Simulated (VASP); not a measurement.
# AlN (P6_3mc) in VASP: single point with HSE06

Aim: the single point of AlN with HSE06.

Everything below comes from runs of VASP 6.6.1. Logs are shortened: lines on timing, memory, paths and dates and some standing lists are left out, and cuts for length are marked.

**1. The cell of the first run**

Symmetry: P6_3mc, No. 186, hexagonal system. The conventional cell has a = 3.273 Å, b = 3.273 Å, c = 4.800 Å, α = 90.00°, β = 90.00°, γ = 120.00°. Al (site symmetry 3m) has 4 N at 1.91 to 1.95 Å within 2.5 Å. Within 2.5 Å of N (site symmetry 3m) lie 4 Al at 1.91 to 1.95 Å.

**2. Single point, HSE06 (epitaxial xy strain +5.3%)**

The input, POSCAR:

```
AlN
1.0
    3.2725919889      0.0000000000      0.0000000000
   -1.6362959944      2.8341477986      0.0000000000
    0.0000000000      0.0000000000      4.8002461889
Al N
2 2
Direct
    0.3333333333      0.6666666667     -0.0088221557
    0.6666666667      0.3333333333      0.4911778443
    0.3333333333      0.6666666667      0.3888221557
    0.6666666667      0.3333333333      0.8888221557
```

The input, INCAR.step1:

```
SYSTEM = AlN
  PREC = Accurate
  ENCUT = 520
  EDIFF = 1E-5
  ISMEAR = 0
  SIGMA = 0.01
  LREAL = .False.
  LASPH = .True.
  NELM = 80
  ALGO = Normal
  ISIF = 2
  LWAVE = .True.
  LCHARG = .False.
  NBANDS = 16
  GGA = PE
```

The input, INCAR.step2:

```
SYSTEM = AlN
  PREC = Accurate
  ENCUT = 520
  EDIFF = 1E-6
  ISMEAR = 0
  SIGMA = 0.01
  LREAL = .False.
  LASPH = .True.
  NELM = 80
  ALGO = Normal
  ISIF = 2
  LWAVE = .False.
  LCHARG = .False.
  GGA = PE
  LHFCALC = .True.
  HFSCREEN = 0.2079
  PRECFOCK = Normal
  NBANDS = 16
  ISTART = 1
```

The input, KPOINTS:

```
Automatic mesh
0
Gamma
  6 6 4
  0 0 0
```

Potentials or basis: VASP PAW PBE potentials, release 64 (Al, N).

Run with:

```bash
$ cat potpaw_PBE.64/Al/POTCAR potpaw_PBE.64/N/POTCAR > POTCAR
$ cp INCAR.step1 INCAR
$ mpirun -np 1 vasp_std > vasp.out
$ cp INCAR.step2 INCAR
$ mpirun -np 1 vasp_std > vasp.out
```

OUTCAR:

```text
SYSTEM = AlN
   PREC = Accurate
   ENCUT = 520
   EDIFF = 1E-6
   ISMEAR = 0
   LREAL = .False.
   LASPH = .True.
   NELM = 80
   ISIF = 2
   GGA = PE
   LHFCALC = .True.
   HFSCREEN = 0.2079
   PRECFOCK = Normal
   ISTART = 1

 ion  position               nearest neighbor table
   1  0.333  0.667  0.991-   3 1.91   4 1.95   4 1.95   4 1.95   2 3.05   2 3.05   2 3.05   2 3.05
                             2 3.05   2 3.05
   2  0.667  0.333  0.491-   4 1.91   3 1.95   3 1.95   3 1.95   1 3.05   1 3.05   1 3.05   1 3.05
                             1 3.05   1 3.05
   3  0.333  0.667  0.389-   1 1.91   2 1.95   2 1.95   2 1.95
   4  0.667  0.333  0.889-   2 1.91   1 1.95   1 1.95   1 1.95

  LATTYP: Found a hexagonal cell.
 ALAT       =     3.2725919889
 C/A-ratio  =     1.4668025239

  Lattice vectors:

 A1 = (   3.2725919889,   0.0000000000,   0.0000000000)
 A2 = (  -1.6362959944,   2.8341477986,   0.0000000000)
 A3 = (   0.0000000000,   0.0000000000,   4.8002461889)

Analysis of symmetry for initial positions (statically):
=====================================================================
 Subroutine PRICEL returns:
 Original cell was already a primitive cell.

 Routine SETGRP: Setting up the symmetry group for a
 hexagonal supercell.

 Subroutine GETGRP returns: Found 12 space group operations
 (whereof  6 operations were pure point group operations)
 out of a pool of 24 trial point group operations.

The static configuration has the point symmetry C_3v.
 The point group associated with its full space group is C_6v.

Analysis of symmetry for dynamics (positions and initial velocities):
=====================================================================
 Subroutine PRICEL returns:
 Original cell was already a primitive cell.

 Routine SETGRP: Setting up the symmetry group for a
 hexagonal supercell.

 Subroutine GETGRP returns: Found 12 space group operations
 (whereof  6 operations were pure point group operations)
 out of a pool of 24 trial point group operations.

The dynamic configuration has the point symmetry C_3v.
 The point group associated with its full space group is C_6v.

 Subroutine INISYM returns: Found 12 space group operations
 (whereof  6 operations are pure point group operations),
 and found     1 'primitive' translations

----------------------------------------------------------------------------------------

                                     Primitive cell

  volume of cell :      44.5223

  direct lattice vectors                    reciprocal lattice vectors
     3.272591989  0.000000000  0.000000000     0.305568187  0.176419875  0.000000000
    -1.636295994  2.834147799  0.000000000     0.000000000  0.352839750  0.000000000
     0.000000000  0.000000000  4.800246189     0.000000000  0.000000000  0.208322649

  length of vectors
     3.272591989  3.272591989  4.800246189     0.352839750  0.352839750  0.208322649

  position of ions in fractional coordinates (direct lattice)
     0.333333333  0.666666667  0.991177844
     0.666666667  0.333333333  0.491177844
     0.333333333  0.666666667  0.388822156
     0.666666667  0.333333333  0.888822156

  ion indices of the primitive-cell ions
   primitive index   ion index
                 1           1
                 2           2
                 3           3
                 4           4

----------------------------------------------------------------------------------------

 KPOINTS: Automatic mesh

Automatic generation of k-mesh.
 Grid dimensions read from file:
 generate k-points for:    6    6    4

 Generating k-lattice:

  Cartesian coordinates                     Fractional coordinates (reciprocal lattice)
     0.050928031  0.029403312  0.000000000     0.166666667  0.000000000  0.000000000
     0.000000000  0.058806625  0.000000000     0.000000000  0.166666667  0.000000000
     0.000000000  0.000000000  0.052080662     0.000000000  0.000000000  0.250000000

  Length of vectors
     0.058806625  0.058806625  0.052080662

  Shift w.r.t. Gamma in fractional coordinates (k-lattice)
     0.000000000  0.000000000  0.000000000

 Subroutine IBZKPT returns following result:
 ===========================================

 Found     21 irreducible k-points:

 Following reciprocal coordinates:
            Coordinates               Weight
  0.000000  0.000000  0.000000      1.000000
  0.166667  0.000000  0.000000      6.000000
  0.333333  0.000000  0.000000      6.000000
  0.500000  0.000000  0.000000      3.000000
  0.166667  0.166667  0.000000      6.000000
  0.333333  0.166667  0.000000     12.000000
[... 13 lines left out ...]
  0.333333  0.166667  0.500000     12.000000
  0.333333  0.333333  0.500000      2.000000
   k-points           NKPTS =     21   k-points in BZ     NKDIM =    144   number of bands    NBANDS=     16
   number of dos      NEDOS =    301   number of ions     NIONS =      4
   total plane-waves  NPLWV =  20736
   dimension x,y,z NGX =    24 NGY =   24 NGZ =   36
   dimension x,y,z NGXF=    48 NGYF=   48 NGZF=   72
   ions per type =               2   2
   NGX,Y,Z   is equivalent  to a cutoff of  12.19, 12.19, 12.47 a.u.
   NGXF,Y,Z  is equivalent  to a cutoff of  24.38, 24.38, 24.94 a.u.
 SYSTEM =  AlN
   PREC   = accura    normal or accurate (medium, high low for compatibility)
   ISTART =      1    job   : 0-new  1-cont  2-samecut
   ICHARG =      0    charge: 1-file 2-atom 10-const
   ISPIN  =      1    spin polarized calculation?
   LNONCOLLINEAR =      F non collinear calculations
   LSORBIT =      F    spin-orbit coupling
   LASPH  =      T    aspherical Exc in radial PAW
   ENCUT  =  520.0 eV  38.22 Ry    6.18 a.u.   6.08  6.08  8.93*2*pi/ulx,y,z
   NELM   =     80;   NELMIN=  2; NELMDL=  0     # of ELM steps
   EDIFF  = 0.1E-05   stopping-criterion for ELM
   LREAL  =      F    real-space projection
   EDIFFG = 0.1E-04   stopping-criterion for IOM
   NSW    =      0    number of steps for IOM
   IBRION =     -1    ionic relax: 0-MD 1-quasi-New 2-CG
   NFREE  =      0    steps in history (QN), initial steepest desc. (CG)
   ISIF   =      2    stress and relaxation
   ISYM   =      3    0-nonsym 1-usesym 2-fastsym
   POTIM  = 0.5000    time-step for ionic-motion
   TEBEG  =    0.0;   TEEND  =   0.0 temperature during run
   PSTRESS=    0.0 pullay stress
   NELECT =      16.0000    total number of electrons
   NUPDOWN=      -1.0000    fix difference up-down
   EMIN   =  10.00;   EMAX   =-10.00  energy-range for DOS
   EFERMI =   0.00;   METHOD = LEGACY
   ISMEAR =     0;   SIGMA  =   0.01  broadening in eV -4-tet -1-fermi 0-gaus
   EFERMI_NEDOS =   21; number of points for ismear=-14 and -15
   IALGO  =     38    algorithm
   IMIX   =      1    mixing-type and parameters
     AMIX     =   0.40;   BMIX     =  1.00
     AMIX_MAG =   1.60;   BMIX_MAG =  1.00
  volume/ion in A,a.u.               =      11.13        75.11
  Fermi-wavevector in a.u.,A,eV,Ry     =   1.163918  2.199485 18.431867  1.354704
  Thomas-Fermi vector in A             =   2.300462
   LORBIT       =      0    0 simple, 1 ext, 2 COOP (PROOUT), +10 PAW based schemes
   GGA     = PE    functional components
   LHFCALC =     T    Hartree Fock is set to
   PRECFOCK=normal    Normal, Fast or Accurate (Low or Medium for compatibility)
   ENCUT4O =  -1.0   cutoff for four orbital integrals eV
   NKREDX  =     1    reduce k-point grid by
   NKREDY  =     1    reduce k-point grid by
   NKREDZ  =     1    reduce k-point grid by
   AEXX    =    0.2500 exact exchange contribution
   HFSCREEN=    0.2079 screening length (either q_TF or 0.3 A-1)
   HFSCREENC=   0.2079 screening length for correlation (either q_TF or 0.3 A-1)
   ENCUTFOCK=  -1.0 apply spherical cutoff to Coloumb kernel
   IVDW    =     0    specifies the selected vdW correction
   LEPSILON=     F    determine dielectric tensor
   LRPA    =     F    only Hartree local field effects (RPA)
 non-spin polarized calculation
 Gauss-broadening in eV      SIGMA  =   0.01
  energy-cutoff  :      520.00
  volume of cell :       44.52
 maximum number of plane-waves:      1218
  NGX = 20; NGY = 20; NGZ = 28

 number of electron      15.9999999 magnetization

 Free energy of the ion-electron system (eV)
  ---------------------------------------------------
  ext. energy  EPLUGINS =         0.00000000
  ---------------------------------------------------
  free energy    TOTEN  =       -34.57095866 eV

  energy without entropy =      -34.57095866  energy(sigma->0) =      -34.57095866

 E-fermi :   5.2185     XC(G=0):  -8.7823

 val. band max:        5.1212577879   @ k =   0.0000   0.0000   0.0000
 cond. band min:       9.6080869392   @ k =   0.0000   0.0000   0.0000
 fundamental gap:      4.4868291513
 Fermi energy:         5.2184734979

 k-point     1 :       0.0000    0.0000    0.0000
  band No.  band energies     occupation
      1     -11.6388      2.00000
      2      -9.1695      2.00000
      3      -1.2325      2.00000
      4       3.3532      2.00000
      5       3.3532      2.00000
      6       4.3564      2.00000
[... 8 lines left out ...]
     15      18.4461      0.00000
     16      19.8870      0.00000

 k-point     2 :       0.1667    0.0000    0.0000
  band No.  band energies     occupation
      1     -11.3182      2.00000
      2      -9.0483      2.00000
      3      -0.8368      2.00000
      4       2.0310      2.00000
      5       2.9529      2.00000
      6       3.1109      2.00000
[... 8 lines left out ...]
     15      18.4083      0.00000
     16      18.4104      0.00000

 k-point     3 :       0.3333    0.0000    0.0000
  band No.  band energies     occupation
      1     -10.4931      2.00000
      2      -8.8964      2.00000
      3      -0.0318      2.00000
      4       0.2448      2.00000
      5       1.3873      2.00000
      6       2.3453      2.00000
[... 8 lines left out ...]
     15      18.4327      0.00000
     16      19.5910      0.00000
[... 305 lines left out ...]
 k-point    20 :       0.3333    0.1667    0.5000
  band No.  band energies     occupation
      1      -9.3956      2.00000
      2      -9.3956      2.00000
      3      -0.8116      2.00000
      4      -0.8116      2.00000
      5       1.8857      2.00000
      6       1.8857      2.00000
[... 8 lines left out ...]
     15      19.2379      0.00000
     16      19.2379      0.00000

 k-point    21 :       0.3333    0.3333    0.5000
  band No.  band energies     occupation
      1      -9.2119      2.00000
      2      -9.2119      2.00000
      3      -0.6152      2.00000
      4      -0.6152      2.00000
      5       0.7987      2.00000
      6       0.7987      2.00000
[... 8 lines left out ...]
     15      19.9009      0.00000
     16      19.9009      0.00000

------------------------ aborting loop because EDIFF is reached ----------------------------------------

  FORCE on cell =-STRESS in cart. coord.  units (eV):
  Direction    XX          YY          ZZ          XY          YZ          ZX
  --------------------------------------------------------------------------------------
  -------------------------------------------------------------------------------------
  Total       -5.9186001     -5.9186001     -0.2366017     -0.0000000      0.0000000      0.0000000
  in kB     -212.9863190   -212.9863190     -8.5143321     -0.0000000      0.0000000      0.0000000
  external PRESSURE =    -144.8289900 kB  Pullay stress =       0.0000000 kB

 VOLUME and BASIS-vectors are now :
 -----------------------------------------------------------------------------
  energy-cutoff  :      520.00
  volume of cell :       44.52
      direct lattice vectors                 reciprocal lattice vectors
     3.272591989  0.000000000  0.000000000     0.305568187  0.176419875  0.000000000
    -1.636295994  2.834147799  0.000000000     0.000000000  0.352839750  0.000000000
     0.000000000  0.000000000  4.800246189     0.000000000  0.000000000  0.208322649

 POSITION                                       TOTAL-FORCE (eV/Angst)
 -----------------------------------------------------------------------------------
     -0.00000      1.88943      4.75790         0.000000      0.000000     -0.005055
      1.63630      0.94472      2.35777         0.000000     -0.000000     -0.005055
     -0.00000      1.88943      1.86644        -0.000000     -0.000000      0.005055
      1.63630      0.94472      4.26657         0.000000      0.000000      0.005055
 -----------------------------------------------------------------------------------
    total drift:                                0.000000      0.000000     -0.000199

  FREE ENERGIE OF THE ION-ELECTRON SYSTEM (eV)
  ---------------------------------------------------
  free  energy   TOTEN  =       -34.5709586645 eV

  energy  without entropy=      -34.5709586645  energy(sigma->0) =      -34.57095866
```

It took 63 min on 1 thread of Intel Xeon 8259CL, shared host; peak memory 0.27 GiB.

Results:

* Free energy: -34.5710 eV
* Pressure: -14.5 GPa
* Largest force: 0.005 eV/Å
* Band gap on the k mesh: 4.49 eV

Forces in eV/Å, atoms in the order of the input:
```
Al   0.000  0.000 -0.005
Al   0.000  0.000 -0.005
N    0.000  0.000  0.005
N    0.000  0.000  0.005
```

Caveat: the cell differs from its parent crystal (epitaxial xy strain +5.3%); the stress differs along the axes, from -21 to -1 GPa; the PAW data sets were made with another functional, which shifts forces and pressure a little.
